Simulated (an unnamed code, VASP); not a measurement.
## Two plane-wave programs on MgFe2B2

File POSCAR:

```
MgFe2B2
1.0
    2.9662570000      0.0000000000      0.0000000000
    1.4831280000     -5.6047340000      0.0000000000
    0.0000000000      0.0000000000     -2.9175470000
Mg B Fe
1 2 2
Direct
    0.0000000000      0.0000000000      0.0000000000
    0.2200000000      0.5600000000      0.0000000000
    0.7800000000      0.4400000000      0.0000000000
    0.3520000000      0.2960000000      0.5000000000
    0.6480000000      0.7040000000      0.5000000000
```

The input INCAR.step1:

```
PREC = Accurate
ENCUT = 520
EDIFF = 1E-5
ISMEAR = -1
SIGMA = 0.0215
LREAL = False
LASPH = True
NELM = 120
ALGO = Normal
ISIF = 2
LWAVE = True
LCHARG = False
GGA = PE
NBANDS = 20
GGA_COMPAT = False
```

The input INCAR.step2:

```
PREC = Accurate
ENCUT = 520
EDIFF = 1E-6
ISMEAR = -1
SIGMA = 0.0215
LREAL = False
LASPH = True
NELM = 120
ALGO = Normal
ISIF = 2
LWAVE = False
LCHARG = False
GGA = PE
LHFCALC = True
AEXX = 0.242
HFSCREEN = 0.322
PRECFOCK = Normal
ISTART = 1
NBANDS = 20
GGA_COMPAT = False
```

File KPOINTS:

```
regular mesh
0
Gamma
  4 4 4
```

Input for the unnamed code:

```yaml
crystal:
  lattice:
    - [2.966257, 0.0, 0.0]
    - [1.483128, -5.604734, 0.0]
    - [0.0, 0.0, -2.917547]
  atoms:
    - { symbol: Mg, position: [0.0, 0.0, 0.0] }
    - { symbol: B, position: [0.22, 0.56, 0.0] }
    - { symbol: B, position: [0.78, 0.44, 0.0] }
    - { symbol: Fe, position: [0.352, 0.296, 0.5] }
    - { symbol: Fe, position: [0.648, 0.704, 0.5] }
  symmetry: { tolerance: 0.0003 }
kpoints:
  mp_grid: { grid: [4, 4, 4], shift: [0, 0, 0] }
magnetization:
  spin_polarized: false
scf:
  occupations: { method: fermi_dirac, width: 0.0215 }
hamiltonian:
  pseudopotentials: { kind: paw }
  xc:
    exchange: pbe
    correlation: pbe
    exx: { coeff: 0.242, omega: 0.322 }
basis:
  ecutwfc: 420
  fft_grid_basis: typed
output:
  forces: true
  stress: true
  eigenvalues: true
  bader: true
  populations: true
  elf: true
  write_potential: true
  volumetric_format: npy
  dos:
    e_range: [-12, 8]
    de: 0.05
    projected: { site_lists: { B: [B], Fe: [Fe], Mg: [Mg] } }
```

Alike in both runs: task single point; functional PBE-based screened hybrid with a share of 0.242 of exact exchange and HFSCREEN = 0.322; k mesh 4 × 4 × 4; occupations fermi-dirac, width 0.0215 eV; no spin polarisation.

|  | VASP | unnamed code |
| --- | --- | --- |
| version | VASP 6.6.1 | unnamed code |
| potentials or method | VASP PAW PBE potentials, release 64 (Mg, B, Fe), cutoff 520 eV | PAW plane waves |
| valence electrons in the cell | 24 | 48 |

|  | VASP | unnamed code | unnamed code less VASP |
| --- | --- | --- | --- |
| pressure (GPa) | -6.0 | -6.7 | -0.66 |
| traceless stress, the component that is largest in VASP (GPa) | -12.81 | -12.90 | -0.093 |
| rms of the force components (eV/Å) | 0.886 | 0.899 | +0.0131 |

VASP's potentials were made for PBE, not for PBE-based screened hybrid. Atom by atom the forces differ by 0.032 eV/Å (rms over components). With one functional, cell and mesh, what is left measures potentials, basis and numerics. VASP's potentials hold 24 valence electrons a cell and the unnamed code's 48, so a difference there can come from the potentials and not from the codes. The unnamed code's warnings: filled band counts differ across k points, stress exchange threshold loose, stress scf threshold loose.

The k mesh is coarse, so the values compare programs but aren't converged.
